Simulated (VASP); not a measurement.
# SnO (P4/nmm) in VASP: relaxation of the atoms with r2SCAN

Aim: the relaxation of the atoms of SnO with r2SCAN.

Everything below comes from runs of VASP 6.6.1. Logs are shortened: lines on timing, memory, paths and dates and some standing lists are left out, and cuts for length are marked.

## (1) The cell of the first run

Symmetry: P4/nmm, No. 129, tetragonal system. The conventional cell has a = 3.814 Å, b = 3.814 Å, c = 4.887 Å, α = 90.00°, β = 90.00°, γ = 90.00°. Within 2.9 Å of Sn (site symmetry 4mm) lie 4 O at 2.23 Å. Within 2.9 Å of O (site symmetry -4m2) lie 4 Sn at 2.23 Å and 4 O at 2.70 Å.

## (2) Relaxation of the atoms, r2SCAN

File POSCAR:

```
SnO
1.0
    3.8136952200      0.0000000000      0.0000000000
    0.0000000000      3.8136952200      0.0000000000
    0.0000000000      0.0000000000      4.8869133000
Sn O
2 2
Direct
    0.0000000000      0.5000000000      0.2353738600
    0.5000000000      0.0000000000      0.7646261400
    0.5000000000      0.5000000000      0.0000000000
    0.0000000000      0.0000000000      0.0000000000
```

File INCAR.step1:

```
SYSTEM = SnO
PREC = Accurate ; ENCUT = 520
ISMEAR = -1 ; SIGMA = 0.01
LREAL = .FALSE. ; LASPH = .TRUE.
NELM = 60 ; GGA = PE
ALGO = Normal ; EDIFF = 1E-4
LWAVE = .TRUE. ; LCHARG = .FALSE.
KPAR = 2
```

File INCAR.step2:

```
SYSTEM = SnO
PREC = Accurate ; ENCUT = 520
EDIFF = 1E-6 ; ISMEAR = -1
SIGMA = 0.01 ; LREAL = .FALSE.
LASPH = .TRUE. ; NELM = 60
ALGO = Normal ; ISIF = 2
LWAVE = .FALSE. ; LCHARG = .FALSE.
METAGGA = R2SCAN ; LMIXTAU = .TRUE.
IBRION = 2 ; NSW = 80
EDIFFG = -0.02 ; ISTART = 1
KPAR = 2
```

File KPOINTS:

```
regular mesh
0
G
  9 9 7
  0 0 0
```

Potentials or basis: VASP PAW PBE potentials, release 64 (Sn_d, O).

Launch:

```sh
$ cat potpaw_PBE.64/Sn_d/POTCAR potpaw_PBE.64/O/POTCAR > POTCAR
$ cp INCAR.step1 INCAR
$ mpirun -np 2 vasp_std > vasp.out
$ cp INCAR.step2 INCAR
$ mpirun -np 2 vasp_std > vasp.out
```

OUTCAR:

```text
SYSTEM = SnO
   PREC = Accurate
   ENCUT = 520
   EDIFF = 1E-6
   ISMEAR = -1
   LREAL = .FALSE.
   LASPH = .TRUE.
   NELM = 60
   ISIF = 2
   METAGGA = R2SCAN
   IBRION = 2
   NSW = 80
   EDIFFG = -0.02
   ISTART = 1

 ion  position               nearest neighbor table
   1  0.000  0.500  0.235-   3 2.23   4 2.23   4 2.23   3 2.23   2 3.54   2 3.54   2 3.54   2 3.54
                             2 3.74   2 3.74   2 3.74   2 3.74
   2  0.500  0.000  0.765-   3 2.23   4 2.23   3 2.23   4 2.23   1 3.54   1 3.54   1 3.54   1 3.54
                             1 3.74   1 3.74   1 3.74   1 3.74
   3  0.500  0.500  0.000-   1 2.23   2 2.23   2 2.23   1 2.23
   4  0.000  0.000  0.000-   1 2.23   2 2.23   1 2.23   2 2.23

  LATTYP: Found a simple tetragonal cell.
 ALAT       =     3.8136952200
 C/A-ratio  =     1.2814116016

  Lattice vectors:

 A1 = (   3.8136952200,   0.0000000000,   0.0000000000)
 A2 = (   0.0000000000,   3.8136952200,   0.0000000000)
 A3 = (   0.0000000000,   0.0000000000,   4.8869133000)

Analysis of symmetry for initial positions (statically):
=====================================================================
 Subroutine PRICEL returns:
 Original cell was already a primitive cell.

 Routine SETGRP: Setting up the symmetry group for a
 simple tetragonal supercell.

 Subroutine GETGRP returns: Found 16 space group operations
 (whereof  8 operations were pure point group operations)
 out of a pool of 16 trial point group operations.

The static configuration has the point symmetry D_2d.
 The point group associated with its full space group is D_4h.

Analysis of symmetry for dynamics (positions and initial velocities):
=====================================================================
 Subroutine PRICEL returns:
 Original cell was already a primitive cell.

 Routine SETGRP: Setting up the symmetry group for a
 simple tetragonal supercell.

 Subroutine GETGRP returns: Found 16 space group operations
 (whereof  8 operations were pure point group operations)
 out of a pool of 16 trial point group operations.

The dynamic configuration has the point symmetry D_2d.
 The point group associated with its full space group is D_4h.

 Subroutine INISYM returns: Found 16 space group operations
 (whereof  8 operations are pure point group operations),
 and found     1 'primitive' translations

----------------------------------------------------------------------------------------

                                     Primitive cell

  volume of cell :      71.0766

  direct lattice vectors                    reciprocal lattice vectors
     3.813695220  0.000000000  0.000000000     0.262212878  0.000000000  0.000000000
     0.000000000  3.813695220  0.000000000     0.000000000  0.262212878  0.000000000
     0.000000000  0.000000000  4.886913300     0.000000000  0.000000000  0.204628144

  length of vectors
     3.813695220  3.813695220  4.886913300     0.262212878  0.262212878  0.204628144

  position of ions in fractional coordinates (direct lattice)
     0.000000000  0.500000000  0.235373860
     0.500000000  0.000000000  0.764626140
     0.500000000  0.500000000  0.000000000
     0.000000000  0.000000000  0.000000000

  ion indices of the primitive-cell ions
   primitive index   ion index
                 1           1
                 2           2
                 3           3
                 4           4

----------------------------------------------------------------------------------------

 KPOINTS: regular mesh

Automatic generation of k-mesh.
 Grid dimensions read from file:
 generate k-points for:    9    9    7

 Generating k-lattice:

  Cartesian coordinates                     Fractional coordinates (reciprocal lattice)
     0.029134764  0.000000000  0.000000000     0.111111111  0.000000000  0.000000000
     0.000000000  0.029134764  0.000000000     0.000000000  0.111111111  0.000000000
     0.000000000  0.000000000  0.029232592     0.000000000  0.000000000  0.142857143

  Length of vectors
     0.029134764  0.029134764  0.029232592

  Shift w.r.t. Gamma in fractional coordinates (k-lattice)
     0.000000000  0.000000000  0.000000000

 Subroutine IBZKPT returns following result:
 ===========================================

 Found     60 irreducible k-points:

 Following reciprocal coordinates:
            Coordinates               Weight
  0.000000  0.000000  0.000000      1.000000
  0.111111  0.000000  0.000000      4.000000
  0.222222  0.000000  0.000000      4.000000
  0.333333  0.000000  0.000000      4.000000
  0.444444  0.000000  0.000000      4.000000
  0.111111  0.111111  0.000000      4.000000
[... 16 lines left out ...]
  0.333333  0.111111  0.142857     16.000000
  0.444444  0.111111  0.142857     16.000000
 [... further k-points ...]
   k-points           NKPTS =     60   k-points in BZ     NKDIM =     60   number of bands    NBANDS=     24
   number of dos      NEDOS =    301   number of ions     NIONS =      4
   total plane-waves  NPLWV =  28224
   dimension x,y,z NGX =    28 NGY =   28 NGZ =   36
   dimension x,y,z NGXF=    56 NGYF=   56 NGZF=   72
   ions per type =               2   2
   NGX,Y,Z   is equivalent  to a cutoff of  12.21, 12.21, 12.25 a.u.
   NGXF,Y,Z  is equivalent  to a cutoff of  24.41, 24.41, 24.49 a.u.
 SYSTEM =  SnO
   PREC   = accura    normal or accurate (medium, high low for compatibility)
   ISTART =      1    job   : 0-new  1-cont  2-samecut
   ICHARG =      0    charge: 1-file 2-atom 10-const
   ISPIN  =      1    spin polarized calculation?
   LNONCOLLINEAR =      F non collinear calculations
   LSORBIT =      F    spin-orbit coupling
   LASPH  =      T    aspherical Exc in radial PAW
   ENCUT  =  520.0 eV  38.22 Ry    6.18 a.u.   7.09  7.09  9.09*2*pi/ulx,y,z
   NELM   =     60;   NELMIN=  2; NELMDL=  0     # of ELM steps
   EDIFF  = 0.1E-05   stopping-criterion for ELM
   LREAL  =      F    real-space projection
   EDIFFG = -.2E-01   stopping-criterion for IOM
   NSW    =     80    number of steps for IOM
   IBRION =      2    ionic relax: 0-MD 1-quasi-New 2-CG
   NFREE  =      1    steps in history (QN), initial steepest desc. (CG)
   ISIF   =      2    stress and relaxation
   ISYM   =      2    0-nonsym 1-usesym 2-fastsym
   POTIM  = 0.5000    time-step for ionic-motion
   TEBEG  =    0.0;   TEEND  =   0.0 temperature during run
   PSTRESS=    0.0 pullay stress
   NELECT =      40.0000    total number of electrons
   NUPDOWN=      -1.0000    fix difference up-down
   EMIN   =  10.00;   EMAX   =-10.00  energy-range for DOS
   EFERMI =   0.00;   METHOD = LEGACY
   ISMEAR =    -1;   SIGMA  =   0.01  broadening in eV -4-tet -1-fermi 0-gaus
   EFERMI_NEDOS =   21; number of points for ismear=-14 and -15
   IALGO  =     38    algorithm
   IMIX   =      4    mixing-type and parameters
     AMIX     =   0.40;   BMIX     =  1.00
     AMIX_MAG =   1.60;   BMIX_MAG =  1.00
  volume/ion in A,a.u.               =      17.77       119.91
  Fermi-wavevector in a.u.,A,eV,Ry     =   1.351614  2.554180 24.855939  1.826860
  Thomas-Fermi vector in A             =   2.479021
   LORBIT       =      0    0 simple, 1 ext, 2 COOP (PROOUT), +10 PAW based schemes
   METAGGA = R2SCAN    functional components
   LHFCALC =     F    Hartree Fock is set to
   AEXX    =    0.0000 exact exchange contribution
   IVDW    =     0    specifies the selected vdW correction
   LEPSILON=     F    determine dielectric tensor
   LRPA    =     F    only Hartree local field effects (RPA)
 conjugate gradient relaxation of ions
 non-spin polarized calculation
  energy-cutoff  :      520.00
  volume of cell :       71.08
 maximum number of plane-waves:      1924
   NGX = 15   NGY = 15   NGZ = 19

 number of electron      39.9999978 magnetization

 Free energy of the ion-electron system (eV)
  ---------------------------------------------------
  ext. energy  EPLUGINS =         0.00000000
  ---------------------------------------------------
  free energy    TOTEN  =       -66.90428008 eV

  energy without entropy =      -66.90428008  energy(sigma->0) =      -66.90428008

 E-fermi :   7.1911     XC(G=0): -10.8470

 val. band max:        6.9733798035   @ k =   0.0000   0.0000   0.0000
 cond. band min:       7.3967685548   @ k =   0.4444   0.4444   0.0000
 fundamental gap:      0.4233887513
 Fermi energy:         7.1911333486

 k-point     1 :       0.0000    0.0000    0.0000
  band No.  band energies     occupation
      1     -15.9453      2.00000
      2     -15.3976      2.00000
      3     -15.3842      2.00000
      4     -15.3842      2.00000
      5     -15.3388      2.00000
      6     -15.3155      2.00000
[... 16 lines left out ...]
     23      11.9033      0.00000
     24      11.9033      0.00000

 k-point     2 :       0.1111    0.0000    0.0000
  band No.  band energies     occupation
      1     -15.9383      2.00000
      2     -15.4036      2.00000
      3     -15.3822      2.00000
      4     -15.3813      2.00000
      5     -15.3650      2.00000
      6     -15.3400      2.00000
[... 16 lines left out ...]
     23      11.9105      0.00000
     24      11.9856      0.00000

 k-point     3 :       0.2222    0.0000    0.0000
  band No.  band energies     occupation
      1     -15.9182      2.00000
      2     -15.5286      2.00000
      3     -15.3758      2.00000
      4     -15.3733      2.00000
      5     -15.3673      2.00000
      6     -15.3429      2.00000
[... 16 lines left out ...]
     23      12.0862      0.00000
     24      12.2243      0.00000

 k-point     4 :       0.3333    0.0000    0.0000
  band No.  band energies     occupation
      1     -15.8856      2.00000
      2     -15.6607      2.00000
      3     -15.3657      2.00000
      4     -15.3629      2.00000
      5     -15.3540      2.00000
      6     -15.3462      2.00000
[... 16 lines left out ...]
     23      12.2132      0.00000
     24      12.5883      0.00000

 k-point     5 :       0.4444    0.0000    0.0000
  band No.  band energies     occupation
      1     -15.8365      2.00000
      2     -15.7638      2.00000
      3     -15.3554      2.00000
      4     -15.3542      2.00000
      5     -15.3500      2.00000
      6     -15.3494      2.00000
[... 16 lines left out ...]
     23      12.9935      0.00000
     24      13.0034      0.00000

 k-point     6 :       0.1111    0.1111    0.0000
  band No.  band energies     occupation
      1     -15.9319      2.00000
      2     -15.4368      2.00000
      3     -15.3903      2.00000
      4     -15.3877      2.00000
      5     -15.3707      2.00000
      6     -15.3388      2.00000
[... 16 lines left out ...]
     23      11.1422      0.00000
     24      12.2474      0.00000
[... 379 lines left out ...]
 k-point    21 :       0.1111    0.1111    0.1429
  band No.  band energies     occupation
      1     -15.9298      2.00000
      2     -15.4431      2.00000
      3     -15.3944      2.00000
      4     -15.3811      2.00000
      5     -15.3679      2.00000
      6     -15.3356      2.00000
[... 16 lines left out ...]
     23      10.6933      0.00000
     24      12.3398      0.00000

 k-point    22 :       0.2222    0.1111    0.1429
  band No.  band energies     occupation
      1     -15.9126      2.00000
      2     -15.5635      2.00000
      3     -15.3843      2.00000
      4     -15.3750      2.00000
      5     -15.3607      2.00000
      6     -15.3364      2.00000
[... 16 lines left out ...]
     23      10.8085      0.00000
     24      12.4312      0.00000

 k-point    23 :       0.3333    0.1111    0.1429
  band No.  band energies     occupation
      1     -15.8846      2.00000
      2     -15.6824      2.00000
      3     -15.3770      2.00000
      4     -15.3635      2.00000
      5     -15.3534      2.00000
      6     -15.3387      2.00000
[... 16 lines left out ...]
     23      11.4260      0.00000
     24      12.5716      0.00000

 k-point    24 :       0.4444    0.1111    0.1429
  band No.  band energies     occupation
      1     -15.8417      2.00000
      2     -15.7762      2.00000
      3     -15.3693      2.00000
      4     -15.3630      2.00000
      5     -15.3465      2.00000
      6     -15.3414      2.00000
[... 16 lines left out ...]
     23      12.1466      0.00000
     24      12.6949      0.00000

 [... further k-points ...]

------------------------ aborting loop because EDIFF is reached ----------------------------------------

  FORCE on cell =-STRESS in cart. coord.  units (eV):
  Direction    XX          YY          ZZ          XY          YZ          ZX
  --------------------------------------------------------------------------------------
  -------------------------------------------------------------------------------------
  Total        0.0286725      0.0286725      0.0848046      0.0000000      0.0000000      0.0000000
  in kB        0.6463222      0.6463222      1.9116275      0.0000000      0.0000000      0.0000000
  external PRESSURE =       1.0680906 kB  Pullay stress =       0.0000000 kB

 VOLUME and BASIS-vectors are now :
 -----------------------------------------------------------------------------
  energy-cutoff  :      520.00
  volume of cell :       71.08
      direct lattice vectors                 reciprocal lattice vectors
     3.813695220  0.000000000  0.000000000     0.262212878  0.000000000  0.000000000
     0.000000000  3.813695220  0.000000000     0.000000000  0.262212878  0.000000000
     0.000000000  0.000000000  4.886913300     0.000000000  0.000000000  0.204628144

 POSITION                                       TOTAL-FORCE (eV/Angst)
 -----------------------------------------------------------------------------------
      0.00000      1.90685      1.15025         0.000000      0.000000      0.015047
      1.90685      0.00000      3.73666        -0.000000      0.000000     -0.015047
      1.90685      1.90685      0.00000         0.000000     -0.000000      0.000000
      0.00000      0.00000      0.00000         0.000000      0.000000      0.000000
 -----------------------------------------------------------------------------------
    total drift:                                0.000000      0.000000      0.000000

  FREE ENERGIE OF THE ION-ELECTRON SYSTEM (eV)
  ---------------------------------------------------
  free  energy   TOTEN  =       -66.9042800765 eV

  energy  without entropy=      -66.9042800765  energy(sigma->0) =      -66.90428008

 reached required accuracy - stopping structural energy minimisation
```

Run time: 62 s. Hardware: 2 MPI ranks of Intel Xeon 6975P-C (Granite Rapids), shared host; peak memory 0.22 GiB.

Results:

```
Free energy                  : -66.9043 eV
Pressure after relaxing      : 0.1 GPa
Largest force after relaxing : 0.015 eV/Å
Band gap on the k mesh       : 0.42 eV (least direct gap 2.34 eV)
```

Forces in eV/Å, atoms in the order of the input:
```
Sn   0.000  0.000  0.015
Sn   0.000  0.000 -0.015
O    0.000  0.000  0.000
O    0.000  0.000  0.000
```

Final structure:
```
CELL_PARAMETERS angstrom
3.81370 0.00000 0.00000
0.00000 3.81370 0.00000
0.00000 0.00000 4.88691
ATOMIC_POSITIONS crystal
Sn 0.00000 0.50000 0.23537
Sn 0.50000 0.00000 0.76463
O 0.50000 0.50000 0.00000
O 0.00000 0.00000 0.00000
```

Caveat: the relaxation stopped at its first step, so nothing moved; semilocal functionals underestimate gaps, and a narrow one can read as zero; the PAW data sets were made with another functional, which shifts forces and pressure a little; spin-orbit coupling is left out, which moves the levels of the heavy elements.
